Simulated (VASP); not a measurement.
Here is a VASP 6.6.1 calculation.

The input INCAR:

```
  PREC = Accurate
  ENCUT = 520
  EDIFF = 1E-6
  ISMEAR = -1
  SIGMA = 0.1
  LREAL = False
  LASPH = True
  NELM = 80
  ALGO = Normal
  ISIF = 2
  LWAVE = False
  LCHARG = False
  GGA = PE
  NBANDS = 32
```

KPOINTS

```
regular mesh
0
Gamma
  18 18 5
```

POSCAR

```
Zn
1.0
    2.5852532818      0.0000000000      0.0000000000
   -1.2926266409      2.2388950173      0.0000000000
    0.0000000000      0.0000000000      9.6677361796
Zn
4
Direct
    1.0000000000      1.0000000000      1.0000000000
    1.0000000000      1.0000000000      0.5000000000
    0.3333333333      0.6666666667      0.2500000000
    0.6666666667      0.3333333333      0.7500000000
```

Potentials or basis: VASP PAW PBE potentials, release 64 (Zn).

Command:

```bash
$ cat potpaw_PBE.64/Zn/POTCAR > POTCAR
$ mpirun -np 1 vasp_std > vasp.out
```

(1) Estimate the pressure.

(2) What does it give for the band gap on the k mesh?

## Answers

(1) 8.1 GPa.

(2) zero (bands 24 and 25 overlap by 4.84 eV).

Caveat: the cell stands under pressure.

Cost: the PBE single point behind this (4 atoms in its input) took 4.4 min of wall time on one MPI rank of AMD EPYC 9755. The host was shared with other jobs.
